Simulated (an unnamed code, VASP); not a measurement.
**One calculation of Hf2O, two programs**

```xyz
3
Lattice="3.6038 0.0000 0.0000 -1.8019 3.1210 0.0000 0.0000 0.0000 3.8912" Properties=species:S:1:pos:R:3 pbc="T T T"
Hf    0.0000    2.0807    1.9456
Hf    1.8019    1.0403    1.9456
O     0.0000    0.0000    0.0000
```

Alike in both runs: task relaxation of cell and atoms; functional PBE; k mesh 6 × 6 × 4; occupations gaussian, width 0.1 eV; no spin polarisation.

```csv
,VASP,unnamed code
version,VASP 6.6.1,unnamed code
potentials or method,"VASP PAW PBE potentials, release 64 (Hf_pv, O), cutoff 600 eV","scalar-relativistic, plane waves, PAW"
valence electrons in the cell,26,58
```

The unnamed code gave:

| Item | Value |
| --- | --- |
| gap on the k mesh at the Fermi level, each at its own relaxed structure (eV) | none |
| relaxed volume (Å³/atom) | 18.43 |
| relaxed length of the cell vector where the two differ most in proportion (Å) | 4.741 |

What did VASP give for the same quantities?

gap on the k mesh at the Fermi level, each at its own relaxed structure (eV): none; relaxed volume (Å³/atom): 17.89; relaxed length of the cell vector where the two differ most in proportion (Å): 4.670.

A gap of «none» marks a metal or a gap that the smearing closes. VASP's potentials hold 26 valence electrons a cell and the unnamed code's 58, so a difference there can come from the potentials and not from the codes.

The k mesh is coarse, so the values compare programs but aren't converged. Neither program's run includes spin-orbit coupling. Noted on VASP's run: the volume moved by over 15 %.

Run times:

- unnamed code: 65 s of wall time on 1 thread of an Intel Xeon Platinum 8259CL (Skylake/Cascade Lake), started by `dft run input.yaml --threads 1 --pin off --max-ram 2560MiB --backend cpu --events-out ev --progress --plain --runs-dir out`.

Each time is that of a single run on a shared host, so it is rough. The unnamed code's time covers its whole relaxation, of 15 steps. The unnamed code was a development build.
